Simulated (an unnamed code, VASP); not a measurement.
HfB in VASP and in the unnamed code

The input INCAR:

```
PREC = Accurate ; ENCUT = 600
EDIFF = 1E-6 ; ISMEAR = -1
SIGMA = 0.15 ; LREAL = False
LASPH = True ; NELM = 60
ALGO = Normal ; ISIF = 3
LWAVE = False ; LCHARG = False
GGA = PE ; IBRION = 2
NSW = 80 ; EDIFFG = -0.001
```

The input KPOINTS:

```
regular mesh
0
Gamma
  16 16 16
```

Contents of POSCAR:

```
HfB
1.0
    0.0000000000      2.4168983057      2.4168983057
    2.4168983057      0.0000000000      2.4168983057
    2.4168983057      2.4168983057      0.0000000000
Hf B
1 1
Direct
    0.5000000000      0.5000000000      0.5000000000
    0.0000000000      0.0000000000      0.0000000000
```

Input for the unnamed code:

```yaml
crystal:
  lattice:
    - [0.0, 2.4168983057, 2.4168983057]
    - [2.4168983057, 0.0, 2.4168983057]
    - [2.4168983057, 2.4168983057, 0.0]
  atoms:
    - { symbol: Hf, position: [0.5, 0.5, 0.5] }
    - { symbol: B, position: [0.0, 0.0, 0.0] }
basis:
  ecutwfc: 420
kpoints:
  mp_grid: { grid: [16, 16, 16] }
hamiltonian:
  xc: pbe
scf:
  occupations: { method: fermi_dirac, width: 0.15 }
output:
  forces: true
  stress: true
  eigenvalues: true
  write_density: true
  write_potential: true
  elf: true
  volumetric_format: npy
relax:
  adjacent_minimum: "off"
  f_tol: 0.001
  max_steps: 60
  cell: { stress_tol: 0.01 }
```

Alike in both runs: task relaxation of cell and atoms; functional PBE; k mesh 16 × 16 × 16; occupations fermi-dirac, width 0.15 eV; no spin polarisation.

|  | VASP | unnamed code |
| --- | --- | --- |
| version | VASP 6.6.1 | unnamed code |
| potentials or method | VASP PAW PBE potentials, release 64 (Hf_pv, B) | scalar-relativistic, plane waves, PAW |
| plane-wave cutoff (eV) | 600 | 420 |
| valence electrons in the cell | 13 | 29 |

```tsv
	VASP	unnamed code	unnamed code less VASP
gap on the k mesh at the Fermi level, each at its own relaxed structure (eV)	none	none	-
relaxed volume (Å³/atom)	14.15	14.14	-0.008
relaxed length of the cell vector where the two differ most in proportion (Å)	3.420	3.420	-0.0007
```

A gap of «none» marks a metal or a gap that the smearing closes. VASP's potentials hold 13 valence electrons a cell and the unnamed code's 29, so a difference there can come from the potentials and not from the codes.

Neither program's run includes spin-orbit coupling.

Time and hardware:

|  | VASP | unnamed code |
| --- | --- | --- |
| wall time | not given | 19 s |
| run on | 1 core | 1 thread |
| processor | AMD EPYC 7R13 (Zen 3) | Arm Neoverse V1 |
| launch command | `mpirun -np 1 vasp_std > vasp.out` | `dft run input.yaml --threads 1 --pin off --max-ram 3072MiB --backend cpu --events-out ev --progress --plain --runs-dir out` |

Each time is that of a single run on a host shared with other jobs, which can slow it. The unnamed code's time covers its whole relaxation, of 4 steps. The unnamed code was a development build. These times show the scale of the cost.
